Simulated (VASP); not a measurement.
# Cu10N in VASP: further runs

Runs on Cu10N. Level: PBE+D3(BJ). Tasks: single point.

Program: VASP 6.6.1. These are calculated values, not measurements. Logs are shortened: lines on timing, memory, paths and dates and some standing lists are left out, and cuts for length are marked.

## Step 1: The cell of the first run

The cell holds a slab with vacuum, 11 atoms: a = 3.563 Å, b = 3.563 Å, c = 26.127 Å, α = 90.00°, β = 90.00°, γ = 90.00°.

## Step 2: Single point, PBE+D3(BJ)

The input, INCAR:

```
PREC = Accurate
ENCUT = 520
EDIFF = 1E-6
ISMEAR = 0
SIGMA = 0.1
LREAL = False
LASPH = True
NELM = 80
ALGO = Normal
ISIF = 2
LWAVE = False
LCHARG = False
LDIPOL = True
IDIPOL = 3
DIPOL = 0.5 0.5 0.484
GGA = PE
IVDW = 12
NBANDS = 68
```

The input, KPOINTS:

```
Automatic mesh
0
Gamma
  8 8 1
```

The input, POSCAR:

```
Cu10N
1.0
    3.5633715692      0.0000000000      0.0000000000
    0.0000000000      3.5633715692      0.0000000000
    0.0000000000      0.0000000000     26.1267431384
Cu N
10 1
Direct
    0.0000000000      0.5000000000      0.3253371442
    0.5000000000      0.0000000000      0.3253371442
    0.5000000000      0.5000000000      0.3935310931
    0.0000000000      0.0000000000      0.3935310931
    0.0000000000      0.5000000000      0.4619940843
    0.5000000000      0.0000000000      0.4631733345
    0.5000000000      0.5000000000      0.5305735073
    0.0000000000      0.0000000000      0.5305735073
    0.0000000000      0.5000000000      0.6439710223
    0.5000000000      0.0000000000      0.5937537933
    0.5000000000      0.0000000000      0.6604777667
```

Potentials or basis: VASP PAW PBE potentials, release 64 (Cu, N).

Command:

```bash
cat potpaw_PBE.64/Cu/POTCAR potpaw_PBE.64/N/POTCAR > POTCAR
mpirun -np 1 vasp_std > vasp.out
```

OUTCAR:

```text
PREC = Accurate
   ENCUT = 520
   EDIFF = 1E-6
   ISMEAR = 0
   LREAL = False
   LASPH = True
   NELM = 80
   ISIF = 2
   GGA = PE
   IVDW = 12
 IVDW          = 12

 ion  position               nearest neighbor table
   1  0.000  0.500  0.325-   2 2.52   2 2.52   2 2.52   2 2.52   4 2.52   4 2.52   3 2.52   3 2.52

   2  0.500  0.000  0.325-   1 2.52   1 2.52   1 2.52   1 2.52   3 2.52   4 2.52   4 2.52   3 2.52

   3  0.500  0.500  0.394-   4 2.52   4 2.52   4 2.52   4 2.52   2 2.52   1 2.52   1 2.52   2 2.52
                             5 2.52   5 2.52   6 2.55   6 2.55
   4  0.000  0.000  0.394-   3 2.52   3 2.52   3 2.52   3 2.52   2 2.52   2 2.52   1 2.52   1 2.52
                             5 2.52   5 2.52   6 2.55   6 2.55
   5  0.000  0.500  0.462-   6 2.52   6 2.52   6 2.52   6 2.52   4 2.52   3 2.52   3 2.52   4 2.52
                             7 2.53   8 2.53   7 2.53   8 2.53
   6  0.500  0.000  0.463-   7 2.51   8 2.51   7 2.51   8 2.51   5 2.52   5 2.52   5 2.52   5 2.52
                             4 2.55   3 2.55   4 2.55   3 2.55
   7  0.500  0.500  0.531-  10 2.43  10 2.43   6 2.51   6 2.51   8 2.52   8 2.52   8 2.52   8 2.52
                             5 2.53   5 2.53
   8  0.000  0.000  0.531-  10 2.43  10 2.43   6 2.51   6 2.51   7 2.52   7 2.52   7 2.52   7 2.52
                             5 2.53   5 2.53
   9  0.000  0.500  0.644-
  10  0.500  0.000  0.594-  11 1.74   8 2.43   7 2.43   7 2.43   8 2.43
  11  0.500  0.000  0.660-  10 1.74

  LATTYP: Found a simple tetragonal cell.
 ALAT       =     3.5633715692
 C/A-ratio  =     7.3320288471

  Lattice vectors:

 A1 = (   3.5633715692,   0.0000000000,   0.0000000000)
 A2 = (   0.0000000000,   3.5633715692,   0.0000000000)
 A3 = (   0.0000000000,   0.0000000000,  26.1267431384)

Analysis of symmetry for initial positions (statically):
=====================================================================
 Subroutine PRICEL returns:
 Original cell was already a primitive cell.

 Routine SETGRP: Setting up the symmetry group for a
 simple tetragonal supercell.

 Subroutine GETGRP returns: Found  8 space group operations
 (whereof  4 operations were pure point group operations)
 out of a pool of 16 trial point group operations.

The static configuration has the point symmetry C_2v.
 The point group associated with its full space group is C_4v.

Analysis of symmetry for dynamics (positions and initial velocities):
=====================================================================
 Subroutine PRICEL returns:
 Original cell was already a primitive cell.

 Routine SETGRP: Setting up the symmetry group for a
 simple tetragonal supercell.

 Subroutine GETGRP returns: Found  8 space group operations
 (whereof  4 operations were pure point group operations)
 out of a pool of 16 trial point group operations.

[... 133 lines left out ...]
   LORBIT       =      0    0 simple, 1 ext, 2 COOP (PROOUT), +10 PAW based schemes
   GGA     = PE    functional components
   LHFCALC =     F    Hartree Fock is set to
   AEXX    =    0.0000 exact exchange contribution
   IVDW    =    12    specifies the selected vdW correction
   LEPSILON=     F    determine dielectric tensor
   LRPA    =     F    only Hartree local field effects (RPA)
 non-spin polarized calculation
 Gauss-broadening in eV      SIGMA  =   0.10
  energy-cutoff  :      520.00
  volume of cell :      331.75
 maximum number of plane-waves:      8997
 NGX is ok and might be reduce to    28

 dipolmoment           0.000000      0.000000     -0.270811 electrons x Angstroem

 number of electron     114.9999840 magnetization

 dipolmoment           0.000000      0.000000      0.125748 electrons x Angstroem

 Free energy of the ion-electron system (eV)
  ---------------------------------------------------
  ext. energy  EPLUGINS =         0.00000000
  ---------------------------------------------------
  free energy    TOTEN  =       -39.74972743 eV

  energy without entropy =      -39.71344004  energy(sigma->0) =      -39.73158374

 E-fermi :  -0.4841     XC(G=0):  -5.5733

 val. band max:       -0.5057570253   @ k =   0.3750   0.3750   0.0000
 cond. band min:      -0.4421750683   @ k =   0.5000   0.3750   0.0000
 fundamental gap:      0.0635819571
 Fermi energy:        -0.4840746802

 k-point     1 :       0.0000    0.0000    0.0000
  band No.  band energies     occupation
      1     -13.8050      2.00000
      2      -9.5993      2.00000
      3      -8.1667      2.00000
      4      -6.3933      2.00000
      5      -5.5199      2.00000
      6      -5.4063      2.00000
[... 1054 lines left out ...]
     67       2.9610      0.00000
     68       4.8816      0.00000

------------------------ aborting loop because EDIFF is reached ----------------------------------------

 vacuum level on the upper side and lower side of the slab       (xc-potential included)         0.747        -1.043

 Edisp (eV)   -4.60380

 E8    (eV) :    -2.0181

  FORCE on cell =-STRESS in cart. coord.  units (eV):
  Direction    XX          YY          ZZ          XY          YZ          ZX
  --------------------------------------------------------------------------------------
  -------------------------------------------------------------------------------------
  Total      -6.91418    -6.91418     0.19332     0.00000     0.00000     0.00000
  in kB     -33.39211   -33.39211     0.93366     0.00000     0.00000     0.00000
  external pressure =      -21.95 kB  Pullay stress =        0.00 kB

 VOLUME and BASIS-vectors are now :
 -----------------------------------------------------------------------------
  energy-cutoff  :      520.00
  volume of cell :      331.75
      direct lattice vectors                 reciprocal lattice vectors
     3.563371569  0.000000000  0.000000000     0.280633097  0.000000000  0.000000000
     0.000000000  3.563371569  0.000000000     0.000000000  0.280633097  0.000000000
     0.000000000  0.000000000 26.126743138     0.000000000  0.000000000  0.038274958

 POSITION                                       TOTAL-FORCE (eV/Angst)
 -----------------------------------------------------------------------------------
      0.00000      1.78169      8.50000         0.000000      0.000000      0.027329
      1.78169      0.00000      8.50000         0.000000      0.000000      0.070291
      1.78169      1.78169     10.28169         0.000000      0.000000     -0.073580
      0.00000      0.00000     10.28169         0.000000      0.000000     -0.073580
      0.00000      1.78169     12.07040         0.000000      0.000000      0.000859
      1.78169      0.00000     12.10121         0.000000      0.000000     -0.001320
      1.78169      1.78169     13.86216         0.000000      0.000000      0.003439
      0.00000      0.00000     13.86216         0.000000      0.000000      0.003439
      0.00000      1.78169     16.82487         0.000000      0.000000      0.015809
      1.78169      0.00000     15.51285         0.000000      0.000000     -0.077471
      1.78169      0.00000     17.25613         0.000000      0.000000      0.104783
 -----------------------------------------------------------------------------------
    total drift:                                0.000000      0.000000     -0.001172

  FREE ENERGIE OF THE ION-ELECTRON SYSTEM (eV)
  ---------------------------------------------------
  free  energy   TOTEN  =       -44.3535255515 eV

  energy  without entropy=      -44.3172381548  energy(sigma->0) =      -44.33538185

 vacuum level on the upper side and lower side of the slab         5.659         3.832
```

OSZICAR:

```text
N       E                     dE             d eps       ncg     rms          rms(c)
DAV:   1     0.108689004564E+04    0.10869E+04   -0.49477E+04  2040   0.212E+03
DAV:   2     0.108460364331E+03   -0.97843E+03   -0.94950E+03  2040   0.457E+02
DAV:   3    -0.331400075486E+02   -0.14160E+03   -0.13342E+03  2444   0.222E+02
[... 29 lines left out ...]
DAV:  33    -0.397497181107E+02   -0.76484E-05   -0.36491E-06  1816   0.340E-02    0.169E-03
DAV:  34    -0.397497220885E+02   -0.39779E-05   -0.83347E-07  1348   0.139E-02    0.340E-03
DAV:  35    -0.397497254320E+02   -0.33434E-05   -0.86638E-07  1328   0.150E-02    0.169E-03
DAV:  36    -0.397497269631E+02   -0.15312E-05   -0.23393E-07  1264   0.561E-03    0.166E-03
DAV:  37    -0.397497274342E+02   -0.47106E-06   -0.22584E-07  1268   0.718E-03
   1 F= -.44353526E+02 E0= -.44335382E+02  d E =-.362874E-01
```

stdout:

```text
POSCAR found type information on POSCAR CuN
 POSCAR found :  2 types and      11 ions
 scaLAPACK will be used
 LDA part: xc-table for (Slater+PW92), standard interpolation
 POSCAR, INCAR and KPOINTS ok, starting setup
 FFT: planning ... GRIDC
 FFT: planning ... GRID_SOFT
 FFT: planning ... GRID
 WAVECAR not read
 entering main loop
```

Wall time 13 min (1 thread of Intel Xeon 6975P-C (Granite Rapids), shared host); peak memory 0.49 GiB.

What came out:

```
Free energy                : -44.3535 eV
Largest force              : 0.105 eV/Å
Band gap on the k mesh     : zero (an odd number of electrons rules out a gap without spin polarisation)
Dispersion energy per atom : -0.419 eV
```

Forces on the atoms (eV/Å):
```
Cu   0.000  0.000  0.027
Cu   0.000  0.000  0.070
Cu   0.000  0.000 -0.074
Cu   0.000  0.000 -0.074
Cu   0.000  0.000  0.001
Cu   0.000  0.000 -0.001
Cu   0.000  0.000  0.003
Cu   0.000  0.000  0.003
Cu   0.000  0.000  0.016
Cu   0.000  0.000 -0.077
N    0.000  0.000  0.105
```

Levels at points of the mesh, in eV from the Fermi level:
```csv
k point,band 53,band 54,band 55,band 56,band 57,band 58,band 59,band 60,band 61,band 62
"(0.00, 0.00, 0.00)",-1.53,-1.41,-1.14,-0.28,-0.28,-0.13,0.99,2.11,2.45,2.45
"(0.50, 0.00, 0.00)",-1.52,-1.45,-1.29,-0.90,-0.54,0.19,0.20,0.77,1.86,2.38
"(0.50, 0.50, 0.00)",-1.40,-0.98,-0.47,-0.47,-0.37,-0.30,-0.23,-0.05,-0.05,-0.04
```

## Step 3: Single point, PBE+D3(BJ)

The input, INCAR:

```
SYSTEM = Cu10N
PREC = Accurate
ENCUT = 520
EDIFF = 1E-6
ISMEAR = 0
SIGMA = 0.1
LREAL = .FALSE.
LASPH = .TRUE.
NELM = 80
ALGO = Normal
ISIF = 2
LWAVE = .FALSE.
LCHARG = .TRUE.
LDIPOL = .TRUE.
IDIPOL = 3
DIPOL = 0.5 0.5 0.477
GGA = PE
IVDW = 12
LELF = .TRUE.
LVHAR = .TRUE.
LVACPOTAV = .TRUE.
NBANDS = 68
```

The input, KPOINTS:

```
Automatic mesh
0
G
  8 8 1
  0 0 0
```

The input, POSCAR:

```
Cu10N
1.0
    3.5633715692      0.0000000000      0.0000000000
    0.0000000000      3.5633715692      0.0000000000
    0.0000000000      0.0000000000     26.1267431384
Cu N
10 1
Direct
    0.0000000000      0.5000000000      0.3253371442
    0.5000000000      0.0000000000      0.3253371442
    0.5000000000      0.5000000000      0.3935310931
    0.0000000000      0.0000000000      0.3935310931
    0.0000000000      0.5000000000      0.4627366049
    0.5000000000      0.0000000000      0.4627366049
    0.5000000000      0.5000000000      0.5311993616
    0.0000000000      0.0000000000      0.5318006572
    0.0000000000      0.5000000000      0.6053398623
    0.5000000000      0.0000000000      0.6053398623
    0.5000000000      0.5000000000      0.6155781547
```

Potentials or basis: VASP PAW PBE potentials, release 64 (Cu, N).

Command:

```bash
cat potpaw_PBE.64/Cu/POTCAR potpaw_PBE.64/N/POTCAR > POTCAR
mpirun -np 1 vasp_std > vasp.out
```

It took 9.4 min on 1 thread of Intel Xeon 6975P-C (Granite Rapids), shared host; peak memory 0.54 GiB.

Results (log left out):

| Property | Result |
| --- | --- |
| Free energy | -47.4136 eV |
| Largest force | 0.093 eV/Å |
| Band gap on the k mesh | zero (an odd number of electrons rules out a gap without spin polarisation) |
| Dispersion energy per atom | -0.432 eV |

Forces in eV/Å, atoms in the order of the input:
```
Cu   0.000  0.000  0.049
Cu   0.000  0.000  0.049
Cu   0.000  0.000 -0.093
Cu   0.000  0.000 -0.029
Cu   0.000  0.000 -0.017
Cu   0.000  0.000 -0.017
Cu   0.000  0.000 -0.016
Cu   0.000  0.000  0.004
Cu   0.000  0.000  0.035
Cu   0.000  0.000  0.035
N    0.000  0.000  0.001
```

Levels at points of the mesh, in eV from the Fermi level:
```
           k point  band 54  band 55  band 56  band 57  band 58  band 59  band 60  band 61  band 62  band 63
(0.00, 0.00, 0.00)    -1.53    -1.52    -1.50    -1.14     0.38     1.87     2.51     2.51     3.32     4.32
(0.50, 0.00, 0.00)    -1.62    -1.29    -0.99    -0.75    -0.63     0.49     0.85     2.70     3.22     4.86
(0.50, 0.50, 0.00)    -0.73    -0.55    -0.32    -0.32    -0.31    -0.05    -0.05     0.10     0.24     0.24
```

With open d or f shells a metallic result of PBE can be an artefact of self-interaction; +U or a hybrid may open a gap.

The gap in the log of VASP goes by the Fermi energy; the results here count the filled bands.